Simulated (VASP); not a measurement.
# TiC in VASP: further runs

The runs below take TiC through single point, relaxation of the atoms, with r2SCAN+U, HSE06, r2SCAN.

All numbers are computed with VASP 6.6.1; they aren't measurements. Logs are shortened: lines on timing, memory, paths and dates and some standing lists are left out, and cuts for length are marked.

### Step 1. The cell of the first run

It takes space group Fm-3m (No. 225, cubic). The conventional cell has a = 4.331 Å, b = 4.331 Å, c = 4.331 Å, α = 90.00°, β = 90.00°, γ = 90.00°. Within 2.9 Å of Ti (site symmetry m-3m) lie 6 C at 2.17 Å. C (site symmetry m-3m) has 6 Ti at 2.17 Å within 2.9 Å.

### Step 2. Single point, r2SCAN+U

Contents of POSCAR:

```
TiC
1.0
    0.0000000000      2.1657188437      2.1657188437
    2.1657188437      0.0000000000      2.1657188437
    2.1657188437      2.1657188437      0.0000000000
Ti C
1 1
Direct
    0.0000000000      0.0000000000      0.0000000000
    0.5000000000      0.5000000000      0.5000000000
```

Contents of INCAR.step1:

```
  PREC = Accurate
  ENCUT = 1430
  ISMEAR = -1
  SIGMA = 0.05
  LREAL = F
  LASPH = T
  NELM = 200
  LMAXMIX = 4
  LDAU = T
  LDAUTYPE = 2
  LDAUL = 2 -1
  LDAUU = 1 0
  LDAUJ = 0 0
  NBANDS = 15
  GGA = PE
  ALGO = Normal
  EDIFF = 1E-5
  LWAVE = T
  LCHARG = F
  GGA_COMPAT = F
```

Contents of INCAR.step2:

```
  PREC = Accurate
  ENCUT = 1430
  EDIFF = 1E-6
  ISMEAR = -1
  SIGMA = 0.05
  LREAL = F
  LASPH = T
  NELM = 200
  ALGO = Normal
  ISIF = 2
  LWAVE = F
  LCHARG = F
  LMAXMIX = 4
  LDAU = T
  LDAUTYPE = 2
  LDAUL = 2 -1
  LDAUU = 1 0
  LDAUJ = 0 0
  LDAUPRINT = 1
  METAGGA = R2SCAN
  LMIXTAU = T
  NBANDS = 15
  ISTART = 1
  GGA_COMPAT = F
```

Contents of KPOINTS:

```
regular mesh
0
Gamma
  11 11 11
```

Potentials or basis: VASP PAW PBE potentials, release 64 (Ti_sv, C_h).

Started as:

```sh
cat potpaw_PBE.64/Ti_sv/POTCAR potpaw_PBE.64/C_h/POTCAR > POTCAR
cp INCAR.step1 INCAR
mpirun -np 1 vasp_std > vasp.out
cp INCAR.step2 INCAR
mpirun -np 1 vasp_std > vasp.out
```

OUTCAR:

```text
PREC = Accurate
   ENCUT = 1430
   EDIFF = 1E-6
   ISMEAR = -1
   LREAL = F
   LASPH = T
   NELM = 200
   ISIF = 2
   METAGGA = R2SCAN
   ISTART = 1

 ion  position               nearest neighbor table
   1  0.000  0.000  0.000-   2 2.17   2 2.17   2 2.17   2 2.17   2 2.17   2 2.17
   2  0.500  0.500  0.500-   1 2.17   1 2.17   1 2.17   1 2.17   1 2.17   1 2.17

  LATTYP: Found a face centered cubic cell.
 ALAT       =     4.3314376874

  Lattice vectors:

 A1 = (   0.0000000000,   2.1657188437,   2.1657188437)
 A2 = (   2.1657188437,   0.0000000000,   2.1657188437)
 A3 = (   2.1657188437,   2.1657188437,   0.0000000000)

Analysis of symmetry for initial positions (statically):
=====================================================================
 Subroutine PRICEL returns:
 Original cell was already a primitive cell.

 Routine SETGRP: Setting up the symmetry group for a
 face centered cubic supercell.

 Subroutine GETGRP returns: Found 48 space group operations
 (whereof 48 operations were pure point group operations)
 out of a pool of 48 trial point group operations.

The static configuration has the point symmetry O_h .

Analysis of symmetry for dynamics (positions and initial velocities):
=====================================================================
 Subroutine PRICEL returns:
 Original cell was already a primitive cell.

 Routine SETGRP: Setting up the symmetry group for a
 face centered cubic supercell.

 Subroutine GETGRP returns: Found 48 space group operations
 (whereof 48 operations were pure point group operations)
 out of a pool of 48 trial point group operations.

The dynamic configuration has the point symmetry O_h .

 Subroutine INISYM returns: Found 48 space group operations
 (whereof 48 operations are pure point group operations),
 and found     1 'primitive' translations

----------------------------------------------------------------------------------------

                                     Primitive cell

  volume of cell :      20.3159

  direct lattice vectors                    reciprocal lattice vectors
[... 153 lines left out ...]
  o =  0.1261  v =  1.0000  0.0000  0.0000  0.0000  0.0000  0.0000  0.0000  0.0000  0.0000  0.0000      0.0000  0.0000  0.0000  0.0000  0.0000  0.0000  0.0000  0.0000  0.0000  0.0000
  o =  0.1261  v =  0.0000  0.0000  0.0000  0.0000  0.0000  1.0000  0.0000  0.0000  0.0000  0.0000      0.0000  0.0000  0.0000  0.0000  0.0000  0.0000  0.0000  0.0000  0.0000  0.0000
  o =  0.1261  v =  0.0000  0.0173  0.0000 -0.9999  0.0000  0.0000  0.0000  0.0000  0.0000  0.0000      0.0000  0.0000  0.0000  0.0000  0.0000  0.0000  0.0000  0.0000  0.0000  0.0000
  o =  0.1261  v =  0.0000  0.0000  0.0000  0.0000  0.0000  0.0000  0.0173  0.0000 -0.9999  0.0000      0.0000  0.0000  0.0000  0.0000  0.0000  0.0000  0.0000  0.0000  0.0000  0.0000
  o =  0.2857  v =  0.0000  0.0000  0.0000  0.0000  0.0000  0.0000 -0.0000 -0.0484  0.0000  0.9988      0.0000  0.0000  0.0000  0.0000  0.0000  0.0000  0.0000  0.0000  0.0000  0.0000
  o =  0.2857  v =  0.0000 -0.0000 -0.0484  0.0000  0.9988  0.0000  0.0000  0.0000  0.0000  0.0000      0.0000  0.0000  0.0000  0.0000  0.0000  0.0000  0.0000  0.0000  0.0000  0.0000
  o =  0.2857  v =  0.0000  0.0000  0.9988  0.0000  0.0484  0.0000  0.0000  0.0000  0.0000  0.0000      0.0000  0.0000  0.0000  0.0000  0.0000  0.0000  0.0000  0.0000  0.0000  0.0000
  o =  0.2857  v =  0.0000  0.0000  0.0000  0.0000  0.0000  0.0000  0.0000  0.9988  0.0000  0.0484      0.0000  0.0000  0.0000  0.0000  0.0000  0.0000  0.0000  0.0000  0.0000  0.0000

 number of electron      16.0000001 magnetization

 Free energy of the ion-electron system (eV)
  ---------------------------------------------------
  ext. energy  EPLUGINS =         0.00000000
  ---------------------------------------------------
  free energy    TOTEN  =       -24.13627905 eV

  energy without entropy =      -24.13371594  energy(sigma->0) =      -24.13499750

 E-fermi :  10.0398     XC(G=0): -13.5934

 val. band max:        9.8991479771   @ k =   0.0909   0.0000   0.0000
 cond. band min:      10.0581241088   @ k =   0.0909   0.0000   0.0000
 fundamental gap:      0.1589761318
 Fermi energy:        10.0398293318

 k-point     1 :       0.0000    0.0000    0.0000
  band No.  band energies     occupation
      1     -49.2966      2.00000
      2     -24.2669      2.00000
      3     -24.2669      2.00000
      4     -24.2669      2.00000
      5      -3.3358      2.00000
      6      10.9136      0.00000
      7      10.9136      0.00000
      8      10.9136      0.00000
      9      11.5669      0.00000
     10      11.5669      0.00000
     11      11.5669      0.00000
     12      11.6340      0.00000
     13      11.6340      0.00000
     14      21.0629      0.00000
[... 401 lines left out ...]
      2     -24.5444      2.00000
      3     -24.3751      2.00000
      4     -24.2855      2.00000
      5      -1.5779      2.00000
      6       6.4513      2.00000
      7       7.5384      2.00000
      8       7.9558      2.00000
      9      11.8049      0.00000
     10      12.7981      0.00000
     11      13.7523      0.00000
     12      14.5027      0.00000
     13      17.4630      0.00000
     14      22.3786      0.00000
     15      23.9950      0.00000

 [... further k-points ...]

------------------------ aborting loop because EDIFF is reached ----------------------------------------

  FORCE on cell =-STRESS in cart. coord.  units (eV):
  Direction    XX          YY          ZZ          XY          YZ          ZX
  --------------------------------------------------------------------------------------
  -------------------------------------------------------------------------------------
  Total        0.3899547      0.3899547      0.3899547      0.0000000      0.0000000     -0.0000000
  in kB       30.7530760     30.7530760     30.7530760      0.0000000      0.0000000     -0.0000000
  external PRESSURE =      30.7530760 kB  Pullay stress =       0.0000000 kB

 VOLUME and BASIS-vectors are now :
 -----------------------------------------------------------------------------
  energy-cutoff  :     1430.00
  volume of cell :       20.32
      direct lattice vectors                 reciprocal lattice vectors
     0.000000000  2.165718844  2.165718844    -0.230870227  0.230870227  0.230870227
     2.165718844  0.000000000  2.165718844     0.230870227 -0.230870227  0.230870227
     2.165718844  2.165718844  0.000000000     0.230870227  0.230870227 -0.230870227

 POSITION                                       TOTAL-FORCE (eV/Angst)
 -----------------------------------------------------------------------------------
      0.00000      0.00000      0.00000        -0.000000      0.000000      0.000000
      2.16572      2.16572      2.16572         0.000000      0.000000     -0.000000
 -----------------------------------------------------------------------------------
    total drift:                                0.000000     -0.000000     -0.000000

  FREE ENERGIE OF THE ION-ELECTRON SYSTEM (eV)
  ---------------------------------------------------
  free  energy   TOTEN  =       -24.1362790501 eV

  energy  without entropy=      -24.1337159446  energy(sigma->0) =      -24.13499750
```

OUTCAR.step1:

```text
PREC = Accurate
   ENCUT = 1430
   ISMEAR = -1
   LREAL = F
   LASPH = T
   NELM = 200
[... 655 lines left out ...]
 -----------------------------------------------------------------------------------
      0.00000      0.00000      0.00000        -0.000000      0.000000     -0.000000
      2.16572      2.16572      2.16572         0.000000     -0.000000      0.000000
 -----------------------------------------------------------------------------------
    total drift:                                0.000000     -0.000000     -0.000000

  FREE ENERGIE OF THE ION-ELECTRON SYSTEM (eV)
  ---------------------------------------------------
  free  energy   TOTEN  =       -17.9530092056 eV

  energy  without entropy=      -17.9506163769  energy(sigma->0) =      -17.95181279
```

OSZICAR.step1:

```text
N       E                     dE             d eps       ncg     rms          rms(c)
DAV:   1     0.177195546895E+03    0.17720E+03   -0.15294E+04  1688   0.265E+03
DAV:   2    -0.883835705028E+01   -0.18603E+03   -0.17417E+03  1806   0.487E+02
DAV:   3    -0.231272738273E+02   -0.14289E+02   -0.13709E+02  2284   0.112E+02
DAV:   4    -0.237963047475E+02   -0.66903E+00   -0.66803E+00  2071   0.227E+01
DAV:   5    -0.238145942770E+02   -0.18290E-01   -0.18285E-01  2212   0.325E+00    0.187E+01
DAV:   6    -0.184643912861E+02    0.53502E+01   -0.12177E+01  2399   0.571E+01    0.661E+00
DAV:   7    -0.179796826906E+02    0.48471E+00   -0.21606E+00  2019   0.201E+01    0.473E+00
DAV:   8    -0.179580355446E+02    0.21647E-01   -0.12193E-01  1925   0.385E+00    0.312E+00
DAV:   9    -0.179562240825E+02    0.18115E-02   -0.92641E-02  2218   0.417E+00    0.723E-01
DAV:  10    -0.179556375509E+02    0.58653E-03   -0.12429E-02  2200   0.138E+00    0.649E-01
DAV:  11    -0.179532248653E+02    0.24127E-02   -0.27617E-03  1932   0.778E-01    0.228E-01
DAV:  12    -0.179530226121E+02    0.20225E-03   -0.35686E-04  2234   0.253E-01    0.536E-02
DAV:  13    -0.179530094877E+02    0.13124E-04   -0.59600E-05  1863   0.712E-02    0.109E-02
DAV:  14    -0.179530092056E+02    0.28212E-06   -0.13344E-06   974   0.128E-02
   1 F= -.17953009E+02 E0= -.17951813E+02  d E =-.239283E-02
```

Run time: 4 min. Hardware: 1 thread of Intel Xeon Platinum 8259CL at 2.50GHz (Skylake/Cascade Lake), shared host; peak memory 0.32 GiB.

What came out:

| Item | Value |
| --- | --- |
| Free energy | -24.1363 eV |
| Pressure | 3.1 GPa |
| Band gap on the k mesh | zero (bands 8 and 9 overlap by 1.45 eV) |

Levels at points of the mesh, in eV from the Fermi level:
| k point | band 5 | band 6 | band 7 | band 8 | band 9 | band 10 | band 11 | band 12 |
| --- | --- | --- | --- | --- | --- | --- | --- | --- |
| (0.00, 0.00, 0.00) | -13.38 | 0.87 | 0.87 | 0.87 | 1.53 | 1.53 | 1.53 | 1.59 |

Eigenvalues of the final occupation matrices:
```
    site  spin  trace               eigenvalues
site 1 d     1   0.95  0.13 0.13 0.13 0.29 0.29
site 1 d     2   0.95  0.13 0.13 0.13 0.29 0.29
```

Caveat: the cell stands under pressure; the PAW data sets were made with another functional, which shifts forces and pressure a little; U without spin polarisation on a metal has little footing; the U is typed as a test and isn't derived for this compound.

(Part 1 of 3 ends here.)

The gap in the log of VASP goes by the Fermi energy; the results here count the filled bands.